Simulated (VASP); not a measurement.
# W (Im-3m) in VASP: single point with PBE

Aim: the single point of W with PBE.

All numbers are computed with VASP 6.6.1; they aren't measurements. Logs are shortened: lines on timing, memory, paths and dates and some standing lists are left out, and cuts for length are marked.

## 1. The cell of the first run

It takes space group Im-3m (No. 229, cubic). The conventional cell has a = 3.184 Å, b = 3.184 Å, c = 3.184 Å, α = 90.00°, β = 90.00°, γ = 90.00°. Within 3.6 Å of W (site symmetry m-3m) lie 14 W at 2.76 to 3.18 Å.

## 2. Single point, PBE

INCAR

```
PREC     = Accurate       # precision mode
ENCUT    = 500            # plane-wave cutoff, eV
EDIFF    = 1E-6           # SCF threshold, eV
ISMEAR   = 0              # smearing method
SIGMA    = 0.1            # smearing width, eV
LREAL    = F              # projectors in reciprocal space
LASPH    = T              # aspherical terms in the spheres
NELM     = 120            # most SCF steps
ALGO     = Normal         # electronic algorithm
ISIF     = 2              # what is computed and relaxed
LWAVE    = F              # write WAVECAR
LCHARG   = F              # write CHGCAR
GGA      = PE             # functional
NBANDS   = 13             # bands
GGA_COMPAT= F
```

KPOINTS

```
Automatic mesh
0
Gamma
  18 18 18
```

POSCAR

```
W
1.0
   -1.5918076821      1.5918076821      1.5918076821
    1.5918076821     -1.5918076821      1.5918076821
    1.5918076821      1.5918076821     -1.5918076821
W
1
Direct
    0.0000000000      0.0000000000      0.0000000000
```

Potentials or basis: VASP PAW PBE potentials, release 64 (W_sv).

The run is started by

```sh
$ cat potpaw_PBE.64/W_sv/POTCAR > POTCAR
$ mpirun -np 1 vasp_std > vasp.out
```

OUTCAR:

```text
PREC = Accurate
   ENCUT = 500
   EDIFF = 1E-6
   ISMEAR = 0
   LREAL = F
   LASPH = T
   NELM = 120
   ISIF = 2
   GGA = PE

 ion  position               nearest neighbor table
   1  0.000  0.000  0.000-

  LATTYP: Found a body centered cubic cell.
 ALAT       =     3.1836153642

  Lattice vectors:

 A1 = (  -1.5918076821,   1.5918076821,   1.5918076821)
 A2 = (   1.5918076821,  -1.5918076821,   1.5918076821)
 A3 = (   1.5918076821,   1.5918076821,  -1.5918076821)

Analysis of symmetry for initial positions (statically):
=====================================================================
 Subroutine PRICEL returns:
 Original cell was already a primitive cell.

 Routine SETGRP: Setting up the symmetry group for a
 body centered cubic supercell.

 Subroutine GETGRP returns: Found 48 space group operations
 (whereof 48 operations were pure point group operations)
 out of a pool of 48 trial point group operations.

The static configuration has the point symmetry O_h .

Analysis of symmetry for dynamics (positions and initial velocities):
=====================================================================
 Subroutine PRICEL returns:
 Original cell was already a primitive cell.

 Routine SETGRP: Setting up the symmetry group for a
 body centered cubic supercell.

 Subroutine GETGRP returns: Found 48 space group operations
 (whereof 48 operations were pure point group operations)
 out of a pool of 48 trial point group operations.

The dynamic configuration has the point symmetry O_h .

 Subroutine INISYM returns: Found 48 space group operations
 (whereof 48 operations are pure point group operations),
 and found     1 'primitive' translations

----------------------------------------------------------------------------------------

                                     Primitive cell

  volume of cell :      16.1336

  direct lattice vectors                    reciprocal lattice vectors
    -1.591807682  1.591807682  1.591807682     0.000000000  0.314108297  0.314108297
     1.591807682 -1.591807682  1.591807682     0.314108297  0.000000000  0.314108297
     1.591807682  1.591807682 -1.591807682     0.314108297  0.314108297  0.000000000

  length of vectors
     2.757091781  2.757091781  2.757091781     0.444216214  0.444216214  0.444216214

  position of ions in fractional coordinates (direct lattice)
     0.000000000  0.000000000  0.000000000

  ion indices of the primitive-cell ions
   primitive index   ion index
                 1           1

----------------------------------------------------------------------------------------

 KPOINTS: Automatic mesh

Automatic generation of k-mesh.
 Grid dimensions read from file:
 generate k-points for:   18   18   18

 Generating k-lattice:

  Cartesian coordinates                     Fractional coordinates (reciprocal lattice)
     0.000000000  0.017450461  0.017450461     0.055555556  0.000000000  0.000000000
     0.017450461  0.000000000  0.017450461     0.000000000  0.055555556  0.000000000
     0.017450461  0.017450461  0.000000000     0.000000000  0.000000000  0.055555556

  Length of vectors
     0.024678679  0.024678679  0.024678679

  Shift w.r.t. Gamma in fractional coordinates (k-lattice)
     0.000000000  0.000000000  0.000000000

 Subroutine IBZKPT returns following result:
 ===========================================

 Found    195 irreducible k-points:

 Following reciprocal coordinates:
            Coordinates               Weight
  0.000000  0.000000  0.000000      1.000000
  0.055556  0.000000  0.000000     12.000000
  0.111111  0.000000  0.000000     12.000000
  0.166667  0.000000  0.000000     12.000000
  0.222222  0.000000  0.000000     12.000000
  0.277778  0.000000  0.000000     12.000000
[... 16 lines left out ...]
  0.333333  0.111111 -0.000000     48.000000
  0.388889  0.111111 -0.000000     48.000000
 [... further k-points ...]
   k-points           NKPTS =    195   k-points in BZ     NKDIM =    195   number of bands    NBANDS=     13
   number of dos      NEDOS =    301   number of ions     NIONS =      1
   total plane-waves  NPLWV =   8000
   dimension x,y,z NGX =    20 NGY =   20 NGZ =   20
   dimension x,y,z NGXF=    40 NGYF=   40 NGZF=   40
   ions per type =               1
   NGX,Y,Z   is equivalent  to a cutoff of  12.06, 12.06, 12.06 a.u.
   NGXF,Y,Z  is equivalent  to a cutoff of  24.12, 24.12, 24.12 a.u.
 SYSTEM =  unknown system
   PREC   = accura    normal or accurate (medium, high low for compatibility)
   ISTART =      0    job   : 0-new  1-cont  2-samecut
   ICHARG =      2    charge: 1-file 2-atom 10-const
   ISPIN  =      1    spin polarized calculation?
   LNONCOLLINEAR =      F non collinear calculations
   LSORBIT =      F    spin-orbit coupling
   LASPH  =      T    aspherical Exc in radial PAW
   ENCUT  =  500.0 eV  36.75 Ry    6.06 a.u.   5.03  5.03  5.03*2*pi/ulx,y,z
   NELM   =    120;   NELMIN=  2; NELMDL= -5     # of ELM steps
   EDIFF  = 0.1E-05   stopping-criterion for ELM
   LREAL  =      F    real-space projection
   EDIFFG = 0.1E-04   stopping-criterion for IOM
   NSW    =      0    number of steps for IOM
   IBRION =     -1    ionic relax: 0-MD 1-quasi-New 2-CG
   NFREE  =      0    steps in history (QN), initial steepest desc. (CG)
   ISIF   =      2    stress and relaxation
   ISYM   =      2    0-nonsym 1-usesym 2-fastsym
   POTIM  = 0.5000    time-step for ionic-motion
   TEBEG  =    0.0;   TEEND  =   0.0 temperature during run
   PSTRESS=    0.0 pullay stress
   NELECT =      14.0000    total number of electrons
   NUPDOWN=      -1.0000    fix difference up-down
   EMIN   =  10.00;   EMAX   =-10.00  energy-range for DOS
   EFERMI =   0.00;   METHOD = LEGACY
   ISMEAR =     0;   SIGMA  =   0.10  broadening in eV -4-tet -1-fermi 0-gaus
   EFERMI_NEDOS =   21; number of points for ismear=-14 and -15
   IALGO  =     38    algorithm
   IMIX   =      4    mixing-type and parameters
     AMIX     =   0.40;   BMIX     =  1.00
     AMIX_MAG =   1.60;   BMIX_MAG =  1.00
  volume/ion in A,a.u.               =      16.13       108.88
  Fermi-wavevector in a.u.,A,eV,Ry     =   1.561494  2.950795 33.174578  2.438263
  Thomas-Fermi vector in A             =   2.664551
   LORBIT       =      0    0 simple, 1 ext, 2 COOP (PROOUT), +10 PAW based schemes
   GGA     = PE    functional components
   LHFCALC =     F    Hartree Fock is set to
   AEXX    =    0.0000 exact exchange contribution
   IVDW    =     0    specifies the selected vdW correction
   LEPSILON=     F    determine dielectric tensor
   LRPA    =     F    only Hartree local field effects (RPA)
 non-spin polarized calculation
 Gauss-broadening in eV      SIGMA  =   0.10
  energy-cutoff  :      500.00
  volume of cell :       16.13
 maximum number of plane-waves:       420
   NGX =  9   NGY =  9   NGZ =  9

 number of electron      14.0000000 magnetization

 Free energy of the ion-electron system (eV)
  ---------------------------------------------------
  ext. energy  EPLUGINS =         0.00000000
  ---------------------------------------------------
  free energy    TOTEN  =       -12.95107565 eV

  energy without entropy =      -12.94750327  energy(sigma->0) =      -12.94928946

 E-fermi :  11.1888     XC(G=0): -13.5405

 val. band max:       11.1846497793   @ k =  -0.2778   0.3333   0.2222
 cond. band min:      11.2009074662   @ k =   0.5000   0.5000   0.2222
 fundamental gap:      0.0162576870
 Fermi energy:        11.1887836473

 k-point     1 :       0.0000    0.0000    0.0000
  band No.  band energies     occupation
      1     -63.0117      2.00000
      2     -26.5995      2.00000
      3     -26.5995      2.00000
      4     -26.5995      2.00000
      5       1.6505      2.00000
      6       9.9928      2.00000
      7       9.9928      2.00000
      8       9.9928      2.00000
      9      13.4120      0.00000
     10      13.4120      0.00000
     11      25.6663      0.00000
     12      25.6663      0.00000
     13      25.6663      0.00000

 k-point     2 :       0.0556    0.0000    0.0000
  band No.  band energies     occupation
      1     -63.0081      2.00000
      2     -26.6391      2.00000
      3     -26.6119      2.00000
      4     -26.5997      2.00000
      5       1.7972      2.00000
      6       9.9035      2.00000
      7       9.9730      2.00000
      8      10.1338      2.00000
      9      13.2684      0.00000
     10      13.4128      0.00000
     11      25.7917      0.00000
     12      25.9162      0.00000
     13      26.0244      0.00000

 k-point     3 :       0.1111    0.0000    0.0000
  band No.  band energies     occupation
      1     -62.9974      2.00000
      2     -26.7518      2.00000
      3     -26.6474      2.00000
      4     -26.6002      2.00000
      5       2.2216      2.00000
      6       9.6567      2.00000
      7       9.8871      2.00000
      8      10.5524      2.00000
      9      12.9599      0.00000
     10      13.4225      0.00000
     11      26.1048      0.00000
     12      26.6431      0.00000
     13      26.9364      0.00000
[... 305 lines left out ...]
 k-point    23 :       0.3333    0.1111   -0.0000
  band No.  band energies     occupation
      1     -62.8979      2.00000
      2     -27.6559      2.00000
      3     -26.9870      2.00000
      4     -26.6581      2.00000
      5       5.4483      2.00000
      6       7.9945      2.00000
      7       9.8644      2.00000
      8      13.0966      0.00000
      9      14.2509      0.00000
     10      16.4459      0.00000
     11      22.9955      0.00000
     12      24.4152      0.00000
     13      28.7501      0.00000

 k-point    24 :       0.3889    0.1111   -0.0000
  band No.  band energies     occupation
      1     -62.8877      2.00000
      2     -27.7393      2.00000
      3     -27.0284      2.00000
      4     -26.6594      2.00000
      5       5.4558      2.00000
      6       7.8555      2.00000
      7      10.5765      2.00000
      8      13.1780      0.00000
      9      14.4724      0.00000
     10      17.4657      0.00000
     11      21.8654      0.00000
     12      23.6665      0.00000
     13      27.7483      0.00000

 [... further k-points ...]

------------------------ aborting loop because EDIFF is reached ----------------------------------------

  FORCE on cell =-STRESS in cart. coord.  units (eV):
  Direction    XX          YY          ZZ          XY          YZ          ZX
  --------------------------------------------------------------------------------------
  -------------------------------------------------------------------------------------
  Total        0.0463043      0.0463043      0.0463043      0.0000000      0.0000000      0.0000000
  in kB        4.5983331      4.5983331      4.5983331      0.0000000      0.0000000      0.0000000
  external PRESSURE =       4.5983331 kB  Pullay stress =       0.0000000 kB

 VOLUME and BASIS-vectors are now :
 -----------------------------------------------------------------------------
  energy-cutoff  :      500.00
  volume of cell :       16.13
      direct lattice vectors                 reciprocal lattice vectors
    -1.591807682  1.591807682  1.591807682     0.000000000  0.314108297  0.314108297
     1.591807682 -1.591807682  1.591807682     0.314108297  0.000000000  0.314108297
     1.591807682  1.591807682 -1.591807682     0.314108297  0.314108297  0.000000000

 POSITION                                       TOTAL-FORCE (eV/Angst)
 -----------------------------------------------------------------------------------
      0.00000      0.00000      0.00000        -0.000000     -0.000000      0.000000
 -----------------------------------------------------------------------------------
    total drift:                                0.000000     -0.000000      0.000000

  FREE ENERGIE OF THE ION-ELECTRON SYSTEM (eV)
  ---------------------------------------------------
  free  energy   TOTEN  =       -12.9510756542 eV

  energy  without entropy=      -12.9475032652  energy(sigma->0) =      -12.94928946
```

Run time: 14 s. Hardware: 1 thread of Intel Xeon 8481C, shared host; peak memory 0.15 GiB.

Results:

- Free energy: -12.9511 eV
- Pressure: 0.5 GPa
- Band gap on the k mesh: zero (bands 7 and 8 overlap by 6.24 eV)

Caveat: spin-orbit coupling is left out, which moves the levels of the heavy elements.
